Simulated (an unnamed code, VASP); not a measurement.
# Two plane-wave programs on Au

File INCAR:

```
  PREC = Accurate
  ENCUT = 520
  EDIFF = 1E-6
  ISMEAR = 0
  SIGMA = 0.15
  LREAL = F
  LASPH = T
  NELM = 100
  ALGO = Normal
  ISIF = 2
  LWAVE = F
  LCHARG = T
  GGA = PS
  LELF = T
  LVHAR = T
  NBANDS = 12
```

KPOINTS

```
Automatic mesh
0
Gamma
  20 20 20
```

File POSCAR:

```
Au
1.0
   -1.6572690000      1.6324099650      1.6572690000
    1.6572690000     -1.6324099650      1.6572690000
    1.6572690000      1.6324099650     -1.6572690000
Au
1
Direct
    0.0000000000      0.0000000000      0.0000000000
```

Input for the unnamed code:

```yaml
crystal:
  lattice:
    - [-1.657269, 1.632409965, 1.657269]
    - [1.657269, -1.632409965, 1.657269]
    - [1.657269, 1.632409965, -1.657269]
  atoms:
    - { symbol: Au, position: [0.0, 0.0, 0.0] }
basis:
  ecutwfc: 420
kpoints:
  mp_grid: { grid: [20, 20, 20] }
hamiltonian:
  xc: pbesol
scf:
  occupations: { method: gaussian, width: 0.15 }
output:
  forces: true
  stress: true
  eigenvalues: true
```

Change from the starting cell: strain -0.0150 x Voigt [0, 1, 0, 0, 0, 0], atoms carried along.

Alike in both runs: task single point; functional PBEsol; k mesh 20 × 20 × 20; occupations gaussian, width 0.15 eV; no spin polarisation.

```csv
,VASP,unnamed code
version,VASP 6.6.1,unnamed code
potentials or method,"VASP PAW PBE potentials, release 64 (Au)","scalar-relativistic, plane waves, PAW"
plane-wave cutoff (eV),520,420
valence electrons in the cell,11,19
```

|  | VASP | unnamed code | unnamed code less VASP |
| --- | --- | --- | --- |
| gap on the k mesh at the Fermi level (eV) | none | none | - |
| pressure (GPa) | -7.8 | -7.6 | +0.23 |

VASP's potentials were made for PBE, not for PBEsol. A gap of «none» marks a metal or a gap that the smearing closes. VASP's potentials hold 11 valence electrons a cell and the unnamed code's 19, so a difference there can come from the potentials and not from the codes.

Neither program's run includes spin-orbit coupling.

Cost of the runs:

|  | unnamed code | VASP |
| --- | --- | --- |
| wall time | 15 s | not given |
| run on | 1 thread | 1 core |
| processor | Intel Xeon at 2.5 GHz (Skylake/Cascade Lake) | Intel Xeon 6975P-C (Granite Rapids) |
| launch command | `dft run input.yaml --threads 1 --pin off --max-ram 2560MiB --backend cpu --events-out ev --progress --plain --runs-dir out` | `mpirun -np 1 vasp_std > vasp.out` |

Each time is that of a single run on a shared host, so it is rough. A time includes anything else that the run computed. The unnamed code was a development build. These times show the scale of the cost.
